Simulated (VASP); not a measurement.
# RuBr2 in VASP: a series of runs, part 2 of 2

VASP 6.6.1.

### Step 3. Relaxation of cell and atoms, PBEsol

This run uses another cell than the first one.

Contents of INCAR:

```
PREC = Accurate
ENCUT = 500
EDIFF = 1E-7
ISMEAR = -1
SIGMA = 0.02
LREAL = F
LASPH = T
NELM = 120
ALGO = Normal
ISIF = 3
LWAVE = F
LCHARG = F
LDIPOL = T
IDIPOL = 3
DIPOL = 0.5 0.5 0.298
GGA = PS
IBRION = 2
NSW = 80
EDIFFG = -0.005
GGA_COMPAT = F
NELMIN = 4
NELMDL = -8
LATTICE_CONSTRAINTS = .TRUE. .TRUE. .FALSE.
```

Contents of KPOINTS:

```
Automatic mesh
0
Gamma
  12 12 1
```

Contents of POSCAR:

```
RuBr2
1.0
    3.7782274125      0.0000000000      0.0000000000
   -1.8891137062      3.2720409205      0.0000000000
    0.0000000000      0.0000000000     30.2001116944
Ru Br
1 2
Direct
    0.0000000000      0.0000000000      0.2980121428
    0.3333333333      0.6666666667      0.3414446077
    0.6666666667      0.3333333333      0.2545796780
```

Potentials or basis: VASP PAW PBE potentials, release 64 (Ru_pv, Br).

Launch:

```console
$ cat potpaw_PBE.64/Ru_pv/POTCAR potpaw_PBE.64/Br/POTCAR > POTCAR
$ mpirun -np 1 vasp_std > vasp.out
```

OUTCAR:

```text
PREC = Accurate
   ENCUT = 500
   EDIFF = 1E-7
   ISMEAR = -1
   LREAL = F
   LASPH = T
   NELM = 120
   ISIF = 3
   GGA = PS
   IBRION = 2
   NSW = 80
   EDIFFG = -0.005
   NELMIN = 4
   NELMDL = -8

 ion  position               nearest neighbor table
   1  0.000  0.000  0.298-   3 2.55   3 2.55   3 2.55   2 2.55   2 2.55   2 2.55
   2  0.333  0.667  0.341-   1 2.55   1 2.55   1 2.55
   3  0.667  0.333  0.255-   1 2.55   1 2.55   1 2.55

  LATTYP: Found a hexagonal cell.
 ALAT       =     3.7782274125
 C/A-ratio  =     7.9931958554

  Lattice vectors:

 A1 = (   3.7782274125,   0.0000000000,   0.0000000000)
 A2 = (  -1.8891137062,   3.2720409205,   0.0000000000)
 A3 = (   0.0000000000,   0.0000000000,  30.2001116944)

Analysis of symmetry for initial positions (statically):
=====================================================================
 Subroutine PRICEL returns:
 Original cell was already a primitive cell.

 Routine SETGRP: Setting up the symmetry group for a
 hexagonal supercell.

 Subroutine GETGRP returns: Found 12 space group operations
 (whereof  6 operations were pure point group operations)
 out of a pool of 24 trial point group operations.

The static configuration has the point symmetry C_3v.
 The point group associated with its full space group is D_3d.

Analysis of symmetry for dynamics (positions and initial velocities):
=====================================================================
 Subroutine PRICEL returns:
 Original cell was already a primitive cell.

 Routine SETGRP: Setting up the symmetry group for a
 hexagonal supercell.

 Subroutine GETGRP returns: Found 12 space group operations
 (whereof  6 operations were pure point group operations)
 out of a pool of 24 trial point group operations.

The dynamic configuration has the point symmetry C_3v.
 The point group associated with its full space group is D_3d.

 Subroutine INISYM returns: Found 12 space group operations
 (whereof  6 operations are pure point group operations),
 and found     1 'primitive' translations

----------------------------------------------------------------------------------------

                                     Primitive cell

  volume of cell :     373.3493

  direct lattice vectors                    reciprocal lattice vectors
     3.778227413  0.000000000  0.000000000     0.264674381  0.152809825  0.000000000
    -1.889113706  3.272040920  0.000000000     0.000000000  0.305619650  0.000000000
     0.000000000  0.000000000 30.200111694     0.000000000  0.000000000  0.033112460

  length of vectors
     3.778227413  3.778227412 30.200111694     0.305619650  0.305619650  0.033112460

  position of ions in fractional coordinates (direct lattice)
     0.000000000  0.000000000  0.298012143
     0.333333333  0.666666667  0.341444608
     0.666666667  0.333333333  0.254579678

  ion indices of the primitive-cell ions
   primitive index   ion index
                 1           1
                 2           2
[... 54 lines left out ...]
   ions per type =               1   2
   NGX,Y,Z   is equivalent  to a cutoff of  12.32, 12.32, 12.33 a.u.
   NGXF,Y,Z  is equivalent  to a cutoff of  24.64, 24.64, 24.66 a.u.
 SYSTEM =  unknown system
   PREC   = accura    normal or accurate (medium, high low for compatibility)
   ISTART =      0    job   : 0-new  1-cont  2-samecut
   ICHARG =      2    charge: 1-file 2-atom 10-const
   ISPIN  =      1    spin polarized calculation?
   LNONCOLLINEAR =      F non collinear calculations
   LSORBIT =      F    spin-orbit coupling
   LASPH  =      T    aspherical Exc in radial PAW
   ENCUT  =  500.0 eV  36.75 Ry    6.06 a.u.   6.89  6.89 55.06*2*pi/ulx,y,z
   NELM   =    120;   NELMIN=  4; NELMDL= -8     # of ELM steps
   EDIFF  = 0.1E-06   stopping-criterion for ELM
   LREAL  =      F    real-space projection
   EDIFFG = -.5E-02   stopping-criterion for IOM
   NSW    =     80    number of steps for IOM
   IBRION =      2    ionic relax: 0-MD 1-quasi-New 2-CG
   NFREE  =      1    steps in history (QN), initial steepest desc. (CG)
   ISIF   =      3    stress and relaxation
   ISYM   =      2    0-nonsym 1-usesym 2-fastsym
   POTIM  = 0.5000    time-step for ionic-motion
   TEBEG  =    0.0;   TEEND  =   0.0 temperature during run
   PSTRESS=    0.0 pullay stress
   NELECT =      28.0000    total number of electrons
   NUPDOWN=      -1.0000    fix difference up-down
   EMIN   =  10.00;   EMAX   =-10.00  energy-range for DOS
   EFERMI =   0.00;   METHOD = LEGACY
   ISMEAR =    -1;   SIGMA  =   0.02  broadening in eV -4-tet -1-fermi 0-gaus
   EFERMI_NEDOS =   21; number of points for ismear=-14 and -15
   IALGO  =     38    algorithm
   IMIX   =      4    mixing-type and parameters
     AMIX     =   0.40;   BMIX     =  1.00
     AMIX_MAG =   1.60;   BMIX_MAG =  1.00
  volume/ion in A,a.u.               =     124.45       839.83
  Fermi-wavevector in a.u.,A,eV,Ry     =   0.690381  1.304632  6.484896  0.476626
  Thomas-Fermi vector in A             =   1.771734
   LORBIT       =      0    0 simple, 1 ext, 2 COOP (PROOUT), +10 PAW based schemes
   GGA     = PS    functional components
   LHFCALC =     F    Hartree Fock is set to
   AEXX    =    0.0000 exact exchange contribution
   IVDW    =     0    specifies the selected vdW correction
   LEPSILON=     F    determine dielectric tensor
   LRPA    =     F    only Hartree local field effects (RPA)
 conjugate gradient relaxation of ions
 non-spin polarized calculation
  energy-cutoff  :      500.00
  volume of cell :      373.35
 maximum number of plane-waves:      9526
 NGX is ok and might be reduce to    28
   NGX = 13   NGY = 13   NGZ =111

--------------------------------------- Ionic step        1  -------------------------------------------

 number of electron      27.9999989 magnetization

 Free energy of the ion-electron system (eV)
  ---------------------------------------------------
  ext. energy  EPLUGINS =         0.00000000
  ---------------------------------------------------
  free energy    TOTEN  =       -14.04400793 eV

  energy without entropy =      -14.04400793  energy(sigma->0) =      -14.04400793

------------------------ aborting loop because EDIFF is reached ----------------------------------------

  FORCE on cell =-STRESS in cart. coord.  units (eV):
  Direction    XX          YY          ZZ          XY          YZ          ZX
  --------------------------------------------------------------------------------------
  -------------------------------------------------------------------------------------
  Total       -1.8826096     -1.8826096     -1.2995341     -0.0000000      0.0000000     -0.0000000
  in kB       -8.0789606     -8.0789606     -5.5767719     -0.0000000      0.0000000     -0.0000000
  external PRESSURE =      -7.2448977 kB  Pullay stress =       0.0000000 kB
[... 277 lines left out ...]
  FREE ENERGIE OF THE ION-ELECTRON SYSTEM (eV)
  ---------------------------------------------------
  free  energy   TOTEN  =       -14.0855920047 eV

  energy  without entropy=      -14.0855920047  energy(sigma->0) =      -14.08559200

 dipolmoment           0.000000      0.000000      0.000000 electrons x Angstroem

--------------------------------------- Ionic step        9  -------------------------------------------

 number of electron      27.9999998 magnetization

 dipolmoment           0.000000      0.000000     -0.000000 electrons x Angstroem

 Free energy of the ion-electron system (eV)
  ---------------------------------------------------
  ext. energy  EPLUGINS =         0.00000000
  ---------------------------------------------------
  free energy    TOTEN  =       -14.08566437 eV

  energy without entropy =      -14.08566437  energy(sigma->0) =      -14.08566437

 E-fermi :  -2.3026     XC(G=0):  -2.1845

 val. band max:       -2.8658386739   @ k =   0.1667   0.0833   0.0000
 cond. band min:      -1.7872240485   @ k =   0.2500  -0.0000   0.0000
 fundamental gap:      1.0786146254
 Fermi energy:        -2.3026217894

 k-point     1 :       0.0000    0.0000    0.0000
  band No.  band energies     occupation
      1     -44.8039      2.00000
      2     -44.8039      2.00000
      3     -44.7388      2.00000
      4     -19.8837      2.00000
      5     -18.8134      2.00000
      6      -8.9840      2.00000
[... 388 lines left out ...]
     17       3.7562      0.00000
     18       4.4368      0.00000

------------------------ aborting loop because EDIFF is reached ----------------------------------------

 vacuum level on the upper side and lower side of the slab       (xc-potential included)        -0.022        -0.021

  FORCE on cell =-STRESS in cart. coord.  units (eV):
  Direction    XX          YY          ZZ          XY          YZ          ZX
  --------------------------------------------------------------------------------------
  -------------------------------------------------------------------------------------
  Total        0.0008933      0.0008933     -0.0185253      0.0000000     -0.0000000     -0.0000000
  in kB        0.0039544      0.0039544     -0.0820072      0.0000000     -0.0000000     -0.0000000
  external PRESSURE =      -0.0246995 kB  Pullay stress =       0.0000000 kB
[... 18 lines left out ...]
  FREE ENERGIE OF THE ION-ELECTRON SYSTEM (eV)
  ---------------------------------------------------
  free  energy   TOTEN  =       -14.0856643712 eV

  energy  without entropy=      -14.0856643712  energy(sigma->0) =      -14.08566437

 reached required accuracy - stopping structural energy minimisation

 vacuum level on the upper side and lower side of the slab         1.760         1.760
```

It took 9.3 min on 1 thread of Intel Xeon Platinum 8488C (Sapphire Rapids), shared host; peak memory 0.53 GiB.

Results:

```yaml
Free_energy: -14.0857 eV
Relaxed_cell: a = 3.720 Å, b = 3.720 Å, c = 30.200 Å, α = 90.00°, β = 90.00°, γ = 120.00°
Space_group_after_relaxing_to_0.1_Å: P-3m1 (No. 164)
Energy_gained_by_relaxing: 13.9 meV/atom
Ionic_steps: 9
Band_gap_on_the_k_mesh: 1.08 eV
```

Step by step:
```csv
step,energy change (eV),largest force (eV/Å),pressure (GPa),volume (Å³)
1,0.0000,0.4888,-0.72,373.35
2,-0.0171,0.3292,0.62,351.09
3,-0.0411,0.0521,-0.01,360.39
4,-0.0411,0.0424,0.00,360.13
5,-0.0413,0.0293,0.01,360.51
6,-0.0416,0.0006,0.01,361.36
7,-0.0416,0.0105,0.01,361.64
8,-0.0416,0.0187,-0.03,362.48
9,-0.0417,0.0001,0.00,361.93
```

Final structure:
```
CELL_PARAMETERS angstrom
3.71999 0.00000 0.00000
-1.86000 3.22161 0.00000
0.00000 0.00000 30.20011
ATOMIC_POSITIONS crystal
Ru 0.00000 0.00000 0.29801
Br 0.33333 0.66667 0.34068
Br 0.66667 0.33333 0.25534
```

Levels at points of the mesh, in eV from the valence-band top:
| k point | band 11 | band 12 | band 13 | band 14 | band 15 | band 16 | band 17 | band 18 |
| --- | --- | --- | --- | --- | --- | --- | --- | --- |
| (0.00, 0.00, 0.00) | -2.68 | -1.29 | -1.29 | -0.22 | 2.02 | 2.02 | 3.50 | 4.30 |
| (0.50, 0.00, 0.00) | -3.66 | -1.20 | -0.54 | -0.38 | 1.93 | 1.94 | 5.04 | 5.16 |

Caveat: the relaxation moved the vacuum too, so the length across it says nothing of the material; the PAW data sets were made with another functional, which shifts forces and pressure a little.

### Step 4. Relaxation of cell and atoms, LDA

This run uses another cell than the first one.

Contents of INCAR:

```
SYSTEM = RuBr2
  PREC = Accurate
  ENCUT = 500
  EDIFF = 1E-7
  ISMEAR = -1
  SIGMA = 0.02
  LREAL = .False.
  LASPH = .True.
  NELM = 120
  ALGO = Normal
  ISIF = 3
  LWAVE = .False.
  LCHARG = .False.
  LDIPOL = .True.
  IDIPOL = 3
  DIPOL = 0.5 0.5 0.298
  IBRION = 2
  NSW = 80
  EDIFFG = -0.005
  GGA_COMPAT = .False.
  NELMIN = 4
  NELMDL = -8
  LATTICE_CONSTRAINTS = .TRUE. .TRUE. .FALSE.
```

Contents of KPOINTS:

```
regular mesh
0
Gamma
  12 12 1
  0 0 0
```

POSCAR is that of step 3.

Potentials or basis: VASP PAW LDA potentials, release 64 (Ru_pv, Br).

Launch:

```console
$ cat potpaw_LDA.64/Ru_pv/POTCAR potpaw_LDA.64/Br/POTCAR > POTCAR
$ mpirun -np 1 vasp_std > vasp.out
```

Wall time 9.6 min (1 thread of Intel Xeon Platinum 8488C (Sapphire Rapids), shared host); peak memory 0.42 GiB.

The run converged. Its results:

- Free energy: -15.1085 eV
- Relaxed cell: a = 3.690 Å, b = 3.690 Å, c = 30.200 Å, α = 90.00°, β = 90.00°, γ = 120.00°
- Space group after relaxing (to 0.1 Å): P-3m1 (No. 164)
- Energy gained by relaxing: 32.3 meV/atom
- Ionic steps: 8
- Band gap on the k mesh: 1.05 eV (least direct gap 1.06 eV)

Step by step:
```
step  energy change (eV)  largest force (eV/Å)  pressure (GPa)  volume (Å³)
   1              0.0000                0.7477           -1.11       373.35
   2             -0.0271                0.6297            1.15       339.31
   3             -0.0958                0.0732           -0.02       354.14
   4             -0.0958                0.0574            0.00       353.76
   5             -0.0962                0.0399            0.01       354.25
   6             -0.0968                0.0128            0.02       355.73
   7             -0.0967                0.0254           -0.05       356.74
   8             -0.0968                0.0010            0.00       356.09
```

Final structure:
```
CELL_PARAMETERS angstrom
3.68987 0.00000 0.00000
-1.84494 3.19552 0.00000
0.00000 0.00000 30.20011
ATOMIC_POSITIONS crystal
Ru 0.00000 0.00000 0.29801
Br 0.33333 0.66667 0.34037
Br 0.66667 0.33333 0.25566
```

Levels at points of the mesh, in eV from the valence-band top:
| k point | band 10 | band 11 | band 12 | band 13 | band 14 | band 15 | band 16 | band 17 | band 18 |
| --- | --- | --- | --- | --- | --- | --- | --- | --- | --- |
| (0.00, 0.00, 0.00) | -2.69 | -2.69 | -1.36 | -1.36 | -0.23 | 2.07 | 2.07 | 3.44 | 4.36 |
| (0.50, 0.00, 0.00) | -4.04 | -3.71 | -1.27 | -0.58 | -0.40 | 1.97 | 1.98 | 4.97 | 5.08 |

Caveat: the relaxation moved the vacuum too, so the length across it says nothing of the material.

### Step 5. Relaxation of cell and atoms, r2SCAN

This run uses another cell than the first one.

POSCAR is that of step 4.

Contents of INCAR.step1:

```
SYSTEM = RuBr2
  ALGO = Normal
  DIPOL = 0.5 0.5 0.298
  EDIFF = 1E-5
  EDIFFG = -0.005
  ENCUT = 550
  GGA = PE
  GGA_COMPAT = .False.
  IBRION = 2
  IDIPOL = 3
  ISIF = 3
  ISMEAR = -1
  LASPH = .True.
  LATTICE_CONSTRAINTS = .TRUE. .TRUE. .FALSE.
  LCHARG = .False.
  LDIPOL = .True.
  LREAL = .False.
  LWAVE = .True.
  NELM = 120
  NELMDL = -8
  NELMIN = 4
  NSW = 100
  PREC = Accurate
  SIGMA = 0.02
```

Contents of INCAR.step2:

```
SYSTEM = RuBr2
  ALGO = Normal
  DIPOL = 0.5 0.5 0.298
  EDIFF = 1E-7
  EDIFFG = -0.005
  ENCUT = 550
  GGA_COMPAT = .False.
  IBRION = 2
  IDIPOL = 3
  ISIF = 3
  ISMEAR = -1
  ISTART = 1
  LASPH = .True.
  LATTICE_CONSTRAINTS = .TRUE. .TRUE. .FALSE.
  LCHARG = .False.
  LDIPOL = .True.
  LMIXTAU = .True.
  LREAL = .False.
  LWAVE = .False.
  METAGGA = R2SCAN
  NELM = 120
  NELMIN = 4
  NSW = 80
  PREC = Accurate
  SIGMA = 0.02
```

Contents of KPOINTS:

```
k-points
0
Gamma
  12 12 1
  0 0 0
```

Potentials or basis: VASP PAW PBE potentials, release 64 (Ru_pv, Br).

Launch:

```console
$ cat potpaw_PBE.64/Ru_pv/POTCAR potpaw_PBE.64/Br/POTCAR > POTCAR
$ cp INCAR.step1 INCAR
$ mpirun -np 1 vasp_std > vasp.out
$ cp INCAR.step2 INCAR
$ mpirun -np 1 vasp_std > vasp.out
```

It took 1.7 h on 1 thread of Intel Xeon Platinum 8488C (Sapphire Rapids), shared host; peak memory 0.71 GiB.

It converged, with:

* Free energy: -52.6726 eV
* Relaxed cell: a = 3.745 Å, b = 3.745 Å, c = 30.200 Å, α = 90.00°, β = 90.00°, γ = 120.00°
* Space group after relaxing (to 0.1 Å): P-3m1 (No. 164)
* Energy gained by relaxing: 2.3 meV/atom
* Ionic steps: 5
* Band gap on the k mesh: 1.55 eV

Step by step:
```csv
step,energy change (eV),largest force (eV/Å),pressure (GPa),volume (Å³)
1,0.0000,0.1325,-0.05,373.35
2,-0.0033,0.1599,0.07,369.49
3,-0.0036,0.1720,0.12,367.95
4,-0.0059,0.0953,0.07,367.45
5,-0.0069,0.0008,0.00,366.82
```

Final structure:
```
Ru Br
1.0
     3.74506    0.00000    0.00000
    -1.87253    3.24332    0.00000
     0.00000    0.00000   30.20011
Ru Br
1 2
Direct
  0.00000 0.00000 0.29801
  0.33333 0.66667 0.34245
  0.66667 0.33333 0.25358
```

Levels at points of the mesh, in eV from the valence-band top:
```csv
k point,band 10,band 11,band 12,band 13,band 14,band 15,band 16,band 17,band 18
"(0.00, 0.00, 0.00)",-2.59,-2.59,-1.10,-1.10,-0.22,2.25,2.25,4.31,5.07
"(0.50, 0.00, 0.00)",-3.78,-3.59,-1.08,-0.43,-0.26,2.22,2.33,5.63,5.96
```

Caveat: the relaxation moved the vacuum too, so the length across it says nothing of the material; the PAW data sets were made with another functional, which shifts forces and pressure a little.

### Step 6. Overview

| level | potentials or basis | cell | k mesh | cutoff (eV) | gap on the mesh (eV) | relaxed volume (Å³/atom) |
| --- | --- | --- | --- | --- | --- | --- |
| PBE | VASP PAW PBE potentials, release 64 (Ru_pv, Br) | relaxed from a = 3.938, b = 3.938, c = 18.000 Å, angles 90.0, 90.0, 120.0°, 3 atoms, atomic positions A | 6 × 6 × 1 | 500 | 1.22 | 74.16 |
| PBEsol | VASP PAW PBE potentials, release 64 (Ru_pv, Br) | relaxed from a = 3.778, b = 3.778, c = 30.200 Å, angles 90.0, 90.0, 120.0°, 3 atoms, atomic positions B | 12 × 12 × 1 | 500 | 1.08 | 120.64 |
| LDA | VASP PAW LDA potentials, release 64 (Ru_pv, Br) | relaxed from a = 3.778, b = 3.778, c = 30.200 Å, angles 90.0, 90.0, 120.0°, 3 atoms, atomic positions B | 12 × 12 × 1 | 500 | 1.05 | 118.70 |
| r2SCAN | VASP PAW PBE potentials, release 64 (Ru_pv, Br) | relaxed from a = 3.778, b = 3.778, c = 30.200 Å, angles 90.0, 90.0, 120.0°, 3 atoms, atomic positions B | 12 × 12 × 1 | 550 | 1.55 | 122.27 |

Alike in all rows: task relaxation of cell and atoms; no spin polarisation; smearing fermi-dirac 0.02 eV.

Caveats: the relaxation moved the vacuum too, so the length across it says nothing of the material; the PAW data sets were made with another functional, which shifts forces and pressure a little (at least some runs).

Absolute energies hang on the potentials; compare differences alone.
